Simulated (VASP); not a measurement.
Input of a VASP 6.6.1 run:

File POSCAR:

```
ZrInSb3
1.0
    5.1046630000      0.0000000000      0.0000000000
    0.0000000000      5.1046630000      0.0000000000
    0.0000000000      0.0000000000      5.1046630000
Sb Zr In
3 1 1
Direct
    0.5000000000      0.5000000000      0.0000000000
    0.0000000000      0.5000000000      0.5000000000
    0.5000000000      0.0000000000      0.5000000000
    0.5000000000      0.5000000000      0.5000000000
    0.0000000000      0.0000000000      0.0000000000
```

Contents of INCAR.step1:

```
SYSTEM = ZrInSb3
ALGO = Normal
EDIFF = 1E-5
ENCUT = 550
GGA = PE
GGA_COMPAT = .FALSE.
ISMEAR = 1
LASPH = .TRUE.
LCHARG = .FALSE.
LREAL = .FALSE.
LWAVE = .TRUE.
NBANDS = 28
NELM = 120
PREC = Accurate
SIGMA = 0.0536
```

File INCAR.step2:

```
SYSTEM = ZrInSb3
ALGO = Normal
EDIFF = 1E-6
ENCUT = 550
GGA_COMPAT = .FALSE.
ISIF = 2
ISMEAR = 1
ISTART = 1
LASPH = .TRUE.
LCHARG = .FALSE.
LMIXTAU = .TRUE.
LREAL = .FALSE.
LWAVE = .FALSE.
METAGGA = R2SCAN
NBANDS = 28
NELM = 120
PREC = Accurate
SIGMA = 0.0536
```

KPOINTS

```
k-points
0
G
  5 5 5
  0 0 0
```

Potentials or basis: VASP PAW PBE potentials, release 64 (Sb, Zr_sv, In_d).

Command:

```bash
$ cat potpaw_PBE.64/Sb/POTCAR potpaw_PBE.64/Zr_sv/POTCAR potpaw_PBE.64/In_d/POTCAR > POTCAR
$ cp INCAR.step1 INCAR
$ mpirun -np 1 vasp_std > vasp.out
$ cp INCAR.step2 INCAR
$ mpirun -np 1 vasp_std > vasp.out
```

(1) Estimate the pressure.

(2) Estimate the band gap on the k mesh.

Results:

(1) 20.4 GPa.

(2) zero (bands 20 and 21 overlap by 2.74 eV).

Caveat: the cell stands under pressure; the PAW data sets were made with another functional, which shifts forces and pressure a little; spin-orbit coupling is left out, which moves the levels of the heavy elements.

The r2SCAN single point behind this (5 atoms in its input) took 3.6 min of wall time on one MPI rank of Intel Xeon (Emerald Rapids). The host was shared, so the time is rough.
